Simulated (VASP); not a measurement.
Here is a VASP 6.6.1 calculation.

The input INCAR:

```
SYSTEM = Sb2As
ALGO = Normal
EDIFF = 1E-6
ENCUT = 520
GGA = PE
ISIF = 2
ISMEAR = 0
LASPH = .TRUE.
LCHARG = .FALSE.
LREAL = .FALSE.
LWAVE = .FALSE.
NBANDS = 14
NELM = 60
PREC = Accurate
SIGMA = 0.1
```

Contents of KPOINTS:

```
k-points
0
G
  6 6 6
  0 0 0
```

Contents of POSCAR:

```
Sb2As
1.0
    1.9973449280      1.1531676318      5.7955275623
   -1.9973449280      1.1531676318      5.7955275623
    0.0000000000     -2.3063352637      5.7955275623
Sb As
2 1
Direct
    0.7718055280      0.7718055280      0.7718055280
    0.5582870684      0.5582870684      0.5582870684
    0.0032074036      0.0032074036      0.0032074036
```

Potentials or basis: VASP PAW PBE potentials, release 64 (Sb, As).

The run is started by

```bash
$ cat potpaw_PBE.64/Sb/POTCAR potpaw_PBE.64/As/POTCAR > POTCAR
$ mpirun -np 1 vasp_std > vasp.out
```

Task: Estimate the pressure.

Result: 0.0 GPa.

Task: What does it give for the band gap on the k mesh?

Result: Zero (an odd number of electrons rules out a gap without spin polarisation).

Forces in eV/Å, atoms in the order of the input:
```
Sb   0.000  0.000  0.019
Sb   0.000  0.000  0.008
As   0.000  0.000 -0.027
```

Caveat: spin-orbit coupling is left out, which moves the levels of the heavy elements; an odd number of electrons without spin polarisation forces a metal; a magnetic or distorted state may lie lower.

The PBE single point behind this (3 atoms in its input) took 86 s (wall time) on one MPI rank of Intel Xeon 8259CL. The host was shared with other jobs, which can slow a run.
